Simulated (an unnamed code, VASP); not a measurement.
**SiNi in VASP and in the unnamed code**

File INCAR:

```
SYSTEM = SiNi
PREC = Accurate
ENCUT = 520
EDIFF = 1E-6
ISMEAR = 0
SIGMA = 0.15
LREAL = .FALSE.
LASPH = .TRUE.
NELM = 60
ALGO = Normal
ISIF = 2
LWAVE = .FALSE.
LCHARG = .TRUE.
GGA = PS
LELF = .TRUE.
LVHAR = .TRUE.
NBANDS = 38
```

The input KPOINTS:

```
regular mesh
0
G
  8 12 8
  0 0 0
```

POSCAR

```
SiNi
1.0
    5.2404631505      0.0000000000      0.0000000000
    0.0000000000      3.4585046856      0.0000000000
    0.0000000000      0.0000000000      5.5278300970
Si Ni
4 4
Direct
    0.3214276689      0.7500000000      0.0865554891
    0.1785723311      0.2500000000      0.5865554891
    0.8214276689      0.7500000000      0.4134445109
    0.6785723311      0.2500000000      0.9134445109
    0.0093007299      0.2500000000      0.1873863599
    0.4906992701      0.7500000000      0.6873863599
    0.5093007299      0.2500000000      0.3126136401
    0.9906992701      0.7500000000      0.8126136401
```

Input for the unnamed code:

```yaml
crystal:
  lattice:
    - [5.2404631505, 0.0, 0.0]
    - [0.0, 3.4585046856, 0.0]
    - [0.0, 0.0, 5.527830097]
  atoms:
    - { symbol: Si, position: [0.3214276689, 0.75, 0.0865554891] }
    - { symbol: Si, position: [0.1785723311, 0.25, 0.5865554891] }
    - { symbol: Si, position: [0.8214276689, 0.75, 0.4134445109] }
    - { symbol: Si, position: [0.6785723311, 0.25, 0.9134445109] }
    - { symbol: Ni, position: [0.0093007299, 0.25, 0.1873863599] }
    - { symbol: Ni, position: [0.4906992701, 0.75, 0.6873863599] }
    - { symbol: Ni, position: [0.5093007299, 0.25, 0.3126136401] }
    - { symbol: Ni, position: [0.9906992701, 0.75, 0.8126136401] }
basis:
  ecutwfc: 420
kpoints:
  mp_grid: { grid: [8, 12, 8] }
hamiltonian:
  xc: pbesol
scf:
  occupations: { method: gaussian, width: 0.15 }
output:
  forces: true
  stress: true
  eigenvalues: true
  write_density: true
  write_potential: true
  elf: true
  volumetric_format: npy
```

Change from the starting cell: strain +0.030 along x and y, +0.000 along z, atoms carried along.

Alike in both runs: task single point; functional PBEsol; k mesh 8 × 12 × 8; occupations gaussian, width 0.15 eV; no spin polarisation.

|  | VASP | unnamed code |
| --- | --- | --- |
| version | VASP 6.6.1 | unnamed code |
| potentials or method | VASP PAW PBE potentials, release 64 (Si, Ni) | scalar-relativistic, plane waves, PAW |
| plane-wave cutoff (eV) | 520 | 420 |
| valence electrons in the cell | 56 | 88 |

```tsv
	VASP	unnamed code	unnamed code less VASP
gap on the k mesh at the Fermi level (eV)	none	none	-
pressure (GPa)	-9.8	-10.1	-0.23
traceless stress, the component that is largest in VASP (GPa)	3.20	3.21	+0.006
rms of the force components (eV/Å)	0.056	0.057	+0.0014
```

VASP's potentials were made for PBE, not for PBEsol. Atom by atom the forces differ by 0.006 eV/Å (rms over components). A gap of «none» marks a metal or a gap that the smearing closes. With one functional, cell and mesh, what is left measures potentials, basis and numerics. VASP's potentials hold 56 valence electrons a cell and the unnamed code's 88, so a difference there can come from the potentials and not from the codes.

Cost of the runs:

- unnamed code: 26 s of wall time on 2 threads of an Intel Xeon Platinum 8375C (Ice Lake), started by `dft run input.yaml --threads 2 --pin off --max-ram 5120MiB --backend cpu --events-out ev --progress --plain --runs-dir out`.

Each time is that of a single run on a host shared with other jobs, which can slow it. A run may also have computed things that aren't shown. The unnamed code was a development build. These times show the scale of the cost.
